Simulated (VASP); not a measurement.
# Cd3SeS2 (P3m1) in VASP: single point with PBE

Aim: the single point of Cd3SeS2 with PBE.

Everything below comes from runs of VASP 6.6.1. Logs are shortened: lines on timing, memory, paths and dates and some standing lists are left out, and cuts for length are marked.

## Step 1: The cell of the first run

Symmetry: P3m1, No. 156, trigonal system. Conventional cell: a = 4.252 Å, b = 4.252 Å, c = 10.428 Å, α = 90.00°, β = 90.00°, γ = 120.00°. Within 3.4 Å of Cd (site symmetry 3m) lie 3 S at 2.59 Å and 1 Se at 2.68 Å. Within 3.4 Å of Cd (site symmetry 3m) lie 4 S at 2.57 to 2.59 Å. Cd (site symmetry 3m) has 1 S at 2.56 Å and 3 Se at 2.65 Å within 3.4 Å. Se (site symmetry 3m) has 4 Cd at 2.65 to 2.68 Å within 3.5 Å. S (site symmetry 3m) has 4 Cd at 2.57 to 2.59 Å within 3.4 Å. Within 3.4 Å of S (site symmetry 3m) lie 4 Cd at 2.56 to 2.59 Å.

## Step 2: Single point, PBE

File POSCAR:

```
Cd3SeS2
1.0
    4.2522952076      0.0000000000      0.0000000000
   -2.1261476038      3.6825956742      0.0000000000
    0.0000000000      0.0000000000     10.4284924027
Cd Se S
3 1 2
Direct
    0.0000000000      0.0000000000      0.9909713994
    0.3333333333      0.6666666667      0.6665883905
    0.6666666667      0.3333333333      0.3429167836
    0.0000000000      0.0000000000      0.2478583651
    0.3333333333      0.6666666667      0.9130004031
    0.6666666667      0.3333333333      0.5886646583
```

File INCAR.step1:

```
SYSTEM = Cd3SeS2
PREC = Accurate ; ENCUT = 400
EDIFF = 1E-6 ; ISMEAR = 0
SIGMA = 0.02 ; LREAL = .FALSE.
LASPH = .TRUE. ; NELM = 120
ALGO = Normal ; ISIF = 2
LWAVE = .FALSE. ; LCHARG = .TRUE.
GGA = PE ; NBANDS = 36
GGA_COMPAT = .FALSE. ; NEDOS = 2001
LORBIT = 11
```

File KPOINTS.step1:

```
regular mesh
0
G
  6 6 4
  0 0 0
```

File INCAR.step2:

```
SYSTEM = Cd3SeS2
PREC = Accurate ; ENCUT = 400
EDIFF = 1E-6 ; ISMEAR = -5
SIGMA = 0.02 ; LREAL = .FALSE.
LASPH = .TRUE. ; NELM = 120
ALGO = Normal ; ISIF = 2
LWAVE = .FALSE. ; LCHARG = .FALSE.
GGA = PE ; LORBIT = 11
NBANDS = 36 ; NEDOS = 1001
ICHARG = 11 ; GGA_COMPAT = .FALSE.
```

File KPOINTS.step2:

```
regular mesh
0
G
  9 9 6
  0 0 0
```

Potentials or basis: VASP PAW PBE potentials, release 64 (Cd, Se, S).

The run is started by

```bash
$ cat potpaw_PBE.64/Cd/POTCAR potpaw_PBE.64/Se/POTCAR potpaw_PBE.64/S/POTCAR > POTCAR
$ cp INCAR.step1 INCAR
$ cp KPOINTS.step1 KPOINTS
$ mpirun -np 1 vasp_std > vasp.out
$ cp INCAR.step2 INCAR
$ cp KPOINTS.step2 KPOINTS
$ mpirun -np 1 vasp_std > vasp.out
```

OUTCAR:

```text
SYSTEM = Cd3SeS2
   PREC = Accurate
   ENCUT = 400
   EDIFF = 1E-6
   ISMEAR = -5
   LREAL = .FALSE.
   LASPH = .TRUE.
   NELM = 120
   ISIF = 2
   GGA = PE
   LORBIT = 11
   ICHARG = 11

 ion  position               nearest neighbor table
   1  0.000  0.000  0.991-   5 2.59   5 2.59   5 2.59   4 2.68
   2  0.333  0.667  0.667-   5 2.57   6 2.59   6 2.59   6 2.59
   3  0.667  0.333  0.343-   6 2.56   4 2.65   4 2.65   4 2.65
   4  0.000  0.000  0.248-   3 2.65   3 2.65   3 2.65   1 2.68
   5  0.333  0.667  0.913-   2 2.57   1 2.59   1 2.59   1 2.59
   6  0.667  0.333  0.589-   3 2.56   2 2.59   2 2.59   2 2.59

  LATTYP: Found a hexagonal cell.
 ALAT       =     4.2522952076
 C/A-ratio  =     2.4524384817

  Lattice vectors:

 A1 = (   4.2522952076,   0.0000000000,   0.0000000000)
 A2 = (  -2.1261476038,   3.6825956742,   0.0000000000)
 A3 = (   0.0000000000,   0.0000000000,  10.4284924027)

Analysis of symmetry for initial positions (statically):
=====================================================================
 Subroutine PRICEL returns:
 Original cell was already a primitive cell.

 Routine SETGRP: Setting up the symmetry group for a
 hexagonal supercell.

 Subroutine GETGRP returns: Found  6 space group operations
 (whereof  6 operations were pure point group operations)
 out of a pool of 24 trial point group operations.

The static configuration has the point symmetry C_3v.

Analysis of symmetry for dynamics (positions and initial velocities):
=====================================================================
 Subroutine PRICEL returns:
 Original cell was already a primitive cell.

 Routine SETGRP: Setting up the symmetry group for a
 hexagonal supercell.

 Subroutine GETGRP returns: Found  6 space group operations
 (whereof  6 operations were pure point group operations)
 out of a pool of 24 trial point group operations.

The dynamic configuration has the point symmetry C_3v.

 Subroutine INISYM returns: Found  6 space group operations
 (whereof  6 operations are pure point group operations),
 and found     1 'primitive' translations

----------------------------------------------------------------------------------------

                                     Primitive cell

  volume of cell :     163.3048

  direct lattice vectors                    reciprocal lattice vectors
     4.252295208  0.000000000  0.000000000     0.235167116  0.135773798  0.000000000
    -2.126147604  3.682595674  0.000000000     0.000000000  0.271547595  0.000000000
     0.000000000  0.000000000 10.428492403     0.000000000  0.000000000  0.095891138

  length of vectors
     4.252295208  4.252295208 10.428492403     0.271547595  0.271547595  0.095891138

  position of ions in fractional coordinates (direct lattice)
     0.000000000  0.000000000  0.990971399
     0.333333333  0.666666667  0.666588391
     0.666666667  0.333333333  0.342916784
     0.000000000  0.000000000  0.247858365
     0.333333333  0.666666667  0.913000403
     0.666666667  0.333333333  0.588664658

  ion indices of the primitive-cell ions
   primitive index   ion index
                 1           1
                 2           2
                 3           3
                 4           4
                 5           5
                 6           6

----------------------------------------------------------------------------------------

 KPOINTS: regular mesh

Automatic generation of k-mesh.
 Grid dimensions read from file:
 generate k-points for:    9    9    6

 Generating k-lattice:

  Cartesian coordinates                     Fractional coordinates (reciprocal lattice)
     0.026129680  0.015085978  0.000000000     0.111111111  0.000000000  0.000000000
     0.000000000  0.030171955  0.000000000     0.000000000  0.111111111  0.000000000
     0.000000000  0.000000000  0.015981856     0.000000000  0.000000000  0.166666667

  Length of vectors
     0.030171955  0.030171955  0.015981856

  Shift w.r.t. Gamma in fractional coordinates (k-lattice)
     0.000000000  0.000000000  0.000000000

 TETIRR: Found    674 inequivalent tetrahedra from     2916

 Subroutine IBZKPT returns following result:
 ===========================================

 Found     62 irreducible k-points:

 Following reciprocal coordinates:
            Coordinates               Weight
  0.000000  0.000000  0.000000      1.000000
  0.111111  0.000000  0.000000      6.000000
  0.222222  0.000000  0.000000      6.000000
  0.333333  0.000000  0.000000      6.000000
  0.444444  0.000000  0.000000      6.000000
  0.111111  0.111111  0.000000      6.000000
[... 16 lines left out ...]
  0.222222  0.111111  0.166667     12.000000
 -0.111111  0.333333  0.166667     12.000000
 [... further k-points ...]
   k-points           NKPTS =     62   k-points in BZ     NKDIM =     62   number of bands    NBANDS=     36
   number of dos      NEDOS =   1001   number of ions     NIONS =      6
   total plane-waves  NPLWV =  54880
   dimension x,y,z NGX =    28 NGY =   28 NGZ =   70
   dimension x,y,z NGXF=    56 NGYF=   56 NGZF=  140
   ions per type =               3   1   2
   NGX,Y,Z   is equivalent  to a cutoff of  10.95, 10.95, 11.16 a.u.
   NGXF,Y,Z  is equivalent  to a cutoff of  21.89, 21.89, 22.32 a.u.
 SYSTEM =  Cd3SeS2
   PREC   = accura    normal or accurate (medium, high low for compatibility)
   ISTART =      0    job   : 0-new  1-cont  2-samecut
   ICHARG =     11    charge: 1-file 2-atom 10-const
   ISPIN  =      1    spin polarized calculation?
   LNONCOLLINEAR =      F non collinear calculations
   LSORBIT =      F    spin-orbit coupling
   LASPH  =      T    aspherical Exc in radial PAW
   ENCUT  =  400.0 eV  29.40 Ry    5.42 a.u.   6.93  6.93 17.01*2*pi/ulx,y,z
   NELM   =    120;   NELMIN=  2; NELMDL=  0     # of ELM steps
   EDIFF  = 0.1E-05   stopping-criterion for ELM
   LREAL  =      F    real-space projection
[... 7 lines left out ...]
   TEBEG  =    0.0;   TEEND  =   0.0 temperature during run
   PSTRESS=    0.0 pullay stress
   NELECT =      54.0000    total number of electrons
   NUPDOWN=      -1.0000    fix difference up-down
   EMIN   =  10.00;   EMAX   =-10.00  energy-range for DOS
   EFERMI =   0.00;   METHOD = LEGACY
   ISMEAR =    -5;   SIGMA  =   0.02  broadening in eV -4-tet -1-fermi 0-gaus
   EFERMI_NEDOS =   21; number of points for ismear=-14 and -15
   IALGO  =     38    algorithm
   IMIX   =      4    mixing-type and parameters
     AMIX     =   0.40;   BMIX     =  1.00
     AMIX_MAG =   1.60;   BMIX_MAG =  1.00
  volume/ion in A,a.u.               =      27.22       183.67
  Fermi-wavevector in a.u.,A,eV,Ry     =   1.132070  2.139301 17.436973  1.281581
  Thomas-Fermi vector in A             =   2.268770
   LORBIT       =     11    0 simple, 1 ext, 2 COOP (PROOUT), +10 PAW based schemes
   GGA     = PE    functional components
   LHFCALC =     F    Hartree Fock is set to
   AEXX    =    0.0000 exact exchange contribution
   IVDW    =     0    specifies the selected vdW correction
   LEPSILON=     F    determine dielectric tensor
   LRPA    =     F    only Hartree local field effects (RPA)
 non-spin polarized calculation
 Fermi weights with tetrahedron method with Bloechl corrections
  energy-cutoff  :      400.00
  volume of cell :      163.30
 maximum number of plane-waves:      2986

 number of electron      54.0000004 magnetization

 Free energy of the ion-electron system (eV)
  ---------------------------------------------------
  ext. energy  EPLUGINS =         0.00000000
  ---------------------------------------------------
  free energy    TOTEN  =       -17.74571862 eV

  energy without entropy =      -17.74571862  energy(sigma->0) =      -17.74571862

 E-fermi :   0.9523     XC(G=0):  -8.8308

 val. band max:        0.9504388213   @ k =   0.0000   0.0000   0.0000
 cond. band min:       1.6125606398   @ k =   0.0000   0.0000   0.0000
 fundamental gap:      0.6621218185
 Fermi energy:         0.9523095287

 k-point     1 :       0.0000    0.0000    0.0000
  band No.  band energies     occupation
      1     -11.3785      2.00000
      2     -11.1205      2.00000
      3     -11.0875      2.00000
      4      -6.8809      2.00000
      5      -6.8809      2.00000
      6      -6.8645      2.00000
[... 28 lines left out ...]
     35       7.4946      0.00000
     36       7.5638      0.00000

 k-point     2 :       0.1111    0.0000    0.0000
  band No.  band energies     occupation
      1     -11.3406      2.00000
      2     -11.0968      2.00000
      3     -11.0660      2.00000
      4      -6.8645      2.00000
      5      -6.8574      2.00000
      6      -6.8465      2.00000
[... 28 lines left out ...]
     35       7.2966      0.00000
     36       7.5229      0.00000

 k-point     3 :       0.2222    0.0000    0.0000
  band No.  band energies     occupation
      1     -11.2412      2.00000
      2     -11.0387      2.00000
      3     -11.0118      2.00000
      4      -6.8265      2.00000
      5      -6.8246      2.00000
      6      -6.7694      2.00000
[... 28 lines left out ...]
     35       7.5760      0.00000
     36       7.6949      0.00000
[... 742 lines left out ...]
 k-point    23 :       0.2222    0.1111    0.1667
  band No.  band energies     occupation
      1     -11.1560      2.00000
      2     -11.0174      2.00000
      3     -10.9562      2.00000
      4      -6.8087      2.00000
      5      -6.7908      2.00000
      6      -6.7386      2.00000
[... 28 lines left out ...]
     35       7.5716      0.00000
     36       7.7128      0.00000

 k-point    24 :      -0.1111    0.3333    0.1667
  band No.  band energies     occupation
      1     -11.1519      2.00000
      2     -11.0295      2.00000
      3     -10.9483      2.00000
      4      -6.8019      2.00000
      5      -6.7806      2.00000
      6      -6.7486      2.00000
[... 28 lines left out ...]
     35       7.6357      0.00000
     36       7.8198      0.00000

 [... further k-points ...]
[... 5 lines left out ...]
  --------------------------------------------------------------------------------------
  -------------------------------------------------------------------------------------
  Total       -0.1363913     -0.1363913     -0.1271123      0.0000000      0.0000000     -0.0000000
  in kB       -1.3381299     -1.3381299     -1.2470942      0.0000000      0.0000000     -0.0000000
  external PRESSURE =      -1.3077847 kB  Pullay stress =       0.0000000 kB

 VOLUME and BASIS-vectors are now :
 -----------------------------------------------------------------------------
  energy-cutoff  :      400.00
  volume of cell :      163.30
      direct lattice vectors                 reciprocal lattice vectors
     4.252295208  0.000000000  0.000000000     0.235167116  0.135773798  0.000000000
    -2.126147604  3.682595674  0.000000000     0.000000000  0.271547595  0.000000000
     0.000000000  0.000000000 10.428492403     0.000000000  0.000000000  0.095891138

 POSITION                                       TOTAL-FORCE (eV/Angst)
 -----------------------------------------------------------------------------------
      0.00000      0.00000     10.33434        -0.000000     -0.000000     -0.000317
     -0.00000      2.45506      6.95151         0.000000      0.000000     -0.003094
      2.12615      1.22753      3.57611        -0.000000      0.000000      0.000634
      0.00000      0.00000      2.58479        -0.000000      0.000000     -0.005093
     -0.00000      2.45506      9.52122        -0.000000      0.000000      0.005271
      2.12615      1.22753      6.13888         0.000000      0.000000      0.002599
 -----------------------------------------------------------------------------------
    total drift:                               -0.000039      0.000021      0.000274

  FREE ENERGIE OF THE ION-ELECTRON SYSTEM (eV)
  ---------------------------------------------------
  free  energy   TOTEN  =       -17.7457186174 eV

  energy  without entropy=      -17.7457186174  energy(sigma->0) =      -17.74571862

 total charge

# of ion       s       p       d       tot
------------------------------------------
    1        0.419   0.285   9.558  10.262
    2        0.416   0.290   9.560  10.266
    3        0.438   0.308   9.553  10.299
    4        1.444   2.387   0.020   3.852
    5        1.327   2.371   0.000   3.698
    6        1.326   2.372   0.000   3.698
--------------------------------------------------
tot          5.371   8.012  28.691  42.074
```

It took 5.4 min on 1 thread of Intel Xeon 8481C, shared host; peak memory 0.36 GiB.

Results:

| Item | Value |
| --- | --- |
| Valence electrons inside the program's atomic spheres | Cd 10.26, 10.27, 10.30; Se 3.85; S 3.70 |
